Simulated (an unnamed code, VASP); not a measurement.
## Two plane-wave programs on Li3SiN2

INCAR

```
SYSTEM = Li3SiN2
ALGO = Normal
EDIFF = 1E-6
EDIFFG = -0.01
ENCUT = 600
GGA = PE
IBRION = 2
ISIF = 3
ISMEAR = 0
LASPH = .True.
LCHARG = .False.
LREAL = .False.
LWAVE = .False.
NELM = 60
NSW = 100
PREC = Accurate
SIGMA = 0.1
```

File KPOINTS:

```
k-points
0
Gamma
  10 10 10
  0 0 0
```

File POSCAR:

```
Li3SiN2
1.0
    4.2422531865      0.0000000000      0.0000000000
    0.0000000000      4.2422531865      0.0000000000
    0.0000000000      0.0000000000      3.5549586123
Li Si N
3 1 2
Direct
    0.5000000000      0.5000000000      0.5000000000
    0.0000000000      0.5000000000      0.5000000000
    0.5000000000      0.0000000000      0.5000000000
    0.0000000000      0.0000000000      0.0000000000
    0.0000000000      0.0000000000      0.5000000000
    0.5000000000      0.5000000000      0.0000000000
```

Input for the unnamed code:

```yaml
crystal:
  lattice:
    - [4.2422531865, 0.0, 0.0]
    - [0.0, 4.2422531865, 0.0]
    - [0.0, 0.0, 3.5549586123]
  atoms:
    - { symbol: Li, position: [0.5, 0.5, 0.5] }
    - { symbol: Li, position: [0.0, 0.5, 0.5] }
    - { symbol: Li, position: [0.5, 0.0, 0.5] }
    - { symbol: Si, position: [0.0, 0.0, 0.0] }
    - { symbol: "N", position: [0.0, 0.0, 0.5] }
    - { symbol: "N", position: [0.5, 0.5, 0.0] }
basis:
  ecutwfc: 420
kpoints:
  mp_grid: { grid: [10, 10, 10] }
hamiltonian:
  xc: pbe
scf:
  occupations: { method: gaussian, width: 0.1 }
output:
  forces: true
  stress: true
  eigenvalues: true
relax:
  adjacent_minimum: "off"
  f_tol: 0.01
  max_steps: 80
  cell: { stress_tol: 0.05 }
```

Alike in both runs: task relaxation of cell and atoms; functional PBE; k mesh 10 × 10 × 10; occupations gaussian, width 0.1 eV; no spin polarisation.

|  | VASP | unnamed code |
| --- | --- | --- |
| version | VASP 6.6.1 | unnamed code |
| potentials or method | VASP PAW PBE potentials, release 64 (Li_sv, Si, N) | scalar-relativistic, plane waves, PAW |
| plane-wave cutoff (eV) | 600 | 420 |
| valence electrons in the cell | 23 | 23 |

VASP gave:

```
gap on the k mesh at the Fermi level, each at its own relaxed structure (eV)  : none
relaxed volume (Å³/atom)                                                      : 10.64
relaxed length of the cell vector where the two differ most in proportion (Å) : 4.239
```

**Question.** Estimate the unnamed code's values.

**Answer.** gap on the k mesh at the Fermi level, each at its own relaxed structure (eV): none; relaxed volume (Å³/atom): 10.67; relaxed length of the cell vector where the two differ most in proportion (Å): 4.247.

A gap of «none» marks a metal or a gap that the smearing closes.

Noted on VASP's run: the cutoff is under 1.25 times that of the potentials, so the pressure is a little rough.

Cost of the runs:

|  | unnamed code | VASP |
| --- | --- | --- |
| wall time | 35 s | not given |
| run on | 1 thread | 1 core |
| processor | Arm Neoverse V1 | Intel Xeon Platinum 8559C (Emerald Rapids) |
| launch command | `dft run input.yaml --threads 1 --pin off --max-ram 2560MiB --backend cpu --events-out ev --progress --plain --runs-dir out` | `mpirun -np 1 vasp_std > vasp.out` |

Each time is that of a single run on a host shared with other jobs, which can slow it. The unnamed code's time covers its whole relaxation, of 4 steps. The unnamed code was a development build.
